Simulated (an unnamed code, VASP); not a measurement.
## TiOsC4N4 in VASP and in the unnamed code

```
CELL_PARAMETERS angstrom
5.88435 0.00000 0.00000
0.00000 5.88435 0.00000
0.00000 0.00000 5.88435
ATOMIC_POSITIONS crystal
Ti 0.50000 0.50000 0.50000
Os 0.00000 0.00000 0.00000
C 0.18603 0.18603 0.18603
C 0.18603 0.81397 0.81397
C 0.81397 0.18603 0.81397
C 0.81397 0.81397 0.18603
N 0.30082 0.30082 0.30082
N 0.30082 0.69918 0.69918
N 0.69918 0.30082 0.69918
N 0.69918 0.69918 0.30082
```

Alike in both runs: task single point; functional PBE; k mesh 4 × 4 × 4; occupations gaussian, width 0.1 eV; collinear spin.

|  | VASP | unnamed code |
| --- | --- | --- |
| version | VASP 6.6.1 | unnamed code |
| potentials or method | VASP PAW PBE potentials, release 64 (Ti_sv, Os, C, N) | scalar-relativistic, plane waves, PAW |
| plane-wave cutoff (eV) | 520 | 420 |
| valence electrons in the cell | 56 | 64 |

VASP gave:

- gap on the k mesh at the Fermi level (eV): none
- pressure (GPa): 2.6
- rms of the force components (eV/Å): 1.997
- net moment per atom (μB): 0.00

Task: What did the unnamed code give for the same quantities?

Result: gap on the k mesh at the Fermi level (eV): none; pressure (GPa): 2.0; rms of the force components (eV/Å): 1.858; net moment per atom (μB): 0.00.

Atom by atom the forces differ by 0.139 eV/Å (rms over components). A gap of «none» marks a metal or a gap that the smearing closes. VASP's potentials hold 56 valence electrons a cell and the unnamed code's 64, so a difference there can come from the potentials and not from the codes. The unnamed code's warnings: seeded moment not kept.

Neither program's run includes spin-orbit coupling. Noted on VASP's run: the standard files for N, O and F lose accuracy on very short bonds.

Time and hardware:

|  | VASP | unnamed code |
| --- | --- | --- |
| wall time | not given | 17 s |
| run on | 1 core | 1 thread |
| processor | AMD EPYC 9R45 (Zen 5) | Intel Xeon 6975P-C (Granite Rapids) |
| launch command | `mpirun -np 1 vasp_std > vasp.out` | `dft run input.yaml --threads 1 --pin off --max-ram 2560MiB --backend cpu --events-out ev --progress --plain --runs-dir out` |

Each run was timed once on a host shared with other jobs, which can slow it. A run may also have computed things that aren't shown. The unnamed code was a development build. These times show the scale of the cost.
